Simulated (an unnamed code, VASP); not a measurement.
One calculation of Ba4Zr3O10, two programs

```
Ba O Zr
1.0
     4.20287    0.00000    0.00000
     0.00000    4.20287    0.00000
     0.00000    0.00000   26.60860
Ba O Zr
4 10 3
Direct
  0.00000 0.00000 0.26889
  0.00000 0.00000 0.42213
  0.00000 0.00000 0.57787
  0.00000 0.00000 0.73111
  0.50000 0.50000 0.26311
  0.00000 0.50000 0.34128
  0.50000 0.00000 0.34128
  0.50000 0.50000 0.42100
  0.00000 0.50000 0.50000
  0.50000 0.00000 0.50000
  0.50000 0.50000 0.57900
  0.00000 0.50000 0.65872
  0.50000 0.00000 0.65872
  0.50000 0.50000 0.73689
  0.50000 0.50000 0.34008
  0.50000 0.50000 0.50000
  0.50000 0.50000 0.65992
```

Alike in both runs: functional PBE; dispersion D3(BJ); k mesh 4 × 4 × 1; occupations gaussian, width 0.03 eV; no spin polarisation.

The unnamed code relaxed the structure, and its values are those at the end. VASP's run is a single point on that final structure, the one shown.

|  | VASP | unnamed code |
| --- | --- | --- |
| version | VASP 6.6.1 | unnamed code |
| potentials or method | VASP PAW PBE potentials, release 64 (Ba_sv, O, Zr_sv) | scalar-relativistic, plane waves, PAW |
| plane-wave cutoff (eV) | 520 | 420 |
| valence electrons in the cell | 136 | 136 |

```csv
,VASP,unnamed code,unnamed code less VASP
gap on the k mesh at the Fermi level (eV),2.98,3.02,+0.040
least direct gap on the mesh (eV),3.10,3.12,+0.024
rms of the force components (eV/Å),0.036,0.008,-0.0279
```

Neither program's run includes spin-orbit coupling.

Run times:

|  | unnamed code | VASP |
| --- | --- | --- |
| wall time | 61 s | not given |
| run on | 4 threads | 1 core |
| processor | AMD EPYC 7571 | virtual AMD Turin |
| launch command | `dft run input.yaml --threads 4 --pin off --max-ram 10240MiB --backend cpu --events-out ev --progress --plain --runs-dir out` | `mpirun -np 1 vasp_std > vasp.out` |

Each time is that of a single run on a host shared with other jobs, which can slow it. The unnamed code's time covers its whole relaxation, of 4 steps. The unnamed code was a development build. These times show the scale of the cost.
